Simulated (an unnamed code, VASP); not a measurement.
## Two plane-wave programs on NaHg2

Contents of INCAR:

```
SYSTEM = NaHg2
PREC = Accurate
ENCUT = 520
EDIFF = 1E-8
ISMEAR = -1
SIGMA = 0.15
LREAL = .False.
LASPH = .True.
NELM = 100
ALGO = Fast
ISIF = 2
LWAVE = .False.
LCHARG = .False.
GGA = CA
LEFG = .True.
NBANDS = 22
```

Contents of KPOINTS:

```
regular mesh
0
Gamma
  12 12 14
  0 0 0
```

File POSCAR:

```
NaHg2
1.0
    4.9559994199      0.0000000000      0.0000000000
   -2.4779997099      4.2920213988      0.0000000000
    0.0000000000      0.0000000000      3.0923566612
Na Hg
1 2
Direct
    0.0000000000      0.0000000000      0.0000000000
    0.3333333333      0.6666666667      0.5000000000
    0.6666666667      0.3333333333      0.5000000000
```

Input for the unnamed code:

```yaml
crystal:
  lattice:
    - [4.9559994199, 0.0, 0.0]
    - [-2.4779997099, 4.2920213988, 0.0]
    - [0.0, 0.0, 3.0923566612]
  atoms:
    - { symbol: Na, position: [0.0, 0.0, 0.0] }
    - { symbol: Hg, position: [0.3333333333, 0.6666666667, 0.5] }
    - { symbol: Hg, position: [0.6666666667, 0.3333333333, 0.5] }
basis:
  ecutwfc: 420
kpoints:
  mp_grid: { grid: [12, 12, 14] }
hamiltonian:
  xc: lda
scf:
  occupations: { method: fermi_dirac, width: 0.15 }
output:
  forces: true
  stress: true
  eigenvalues: true
  efg: {}
checkpoint:
  read: start.run
  write: ck
  compress: false
  write_wavefunctions: false
  write_every: 100000
```

Alike in both runs: task electric field gradients; functional LDA; k mesh 12 × 12 × 14; occupations fermi-dirac, width 0.15 eV; no spin polarisation.

|  | VASP | unnamed code |
| --- | --- | --- |
| version | VASP 6.6.1 | unnamed code |
| potentials or method | VASP PAW LDA potentials, release 64 (Na_pv, Hg) | scalar-relativistic, plane waves, PAW |
| plane-wave cutoff (eV) | 520 | 420 |
| valence electrons in the cell | 31 | 49 |

```csv
,VASP,unnamed code,unnamed code less VASP
gap on the k mesh at the Fermi level (eV),none,none,-
pressure (GPa),0.4,0.0,-0.42
"traceless stress, the component that is largest in VASP (GPa)",-0.13,0.00,+0.130
size of Vzz on the site where it differs most (V/Å²),150.5,119.9,-30.58
```

LDA's correlation is that of Perdew and Zunger in VASP and of Perdew and Wang (1992) in the unnamed code. A gap of «none» marks a metal or a gap that the smearing closes. VASP's potentials hold 31 valence electrons a cell and the unnamed code's 49, so a difference there can come from the potentials and not from the codes.

Spin-orbit coupling is off throughout.

How long it took:

- unnamed code: 11 s of wall time on 1 thread of an Arm Neoverse V1, started by `dft run input.yaml --threads 1 --pin off --max-ram 3072MiB --backend cpu --events-out ev --progress --plain --runs-dir out`.

Each time is that of a single run on a shared host, so it is rough. A time includes anything else that the run computed. The unnamed code was a development build.
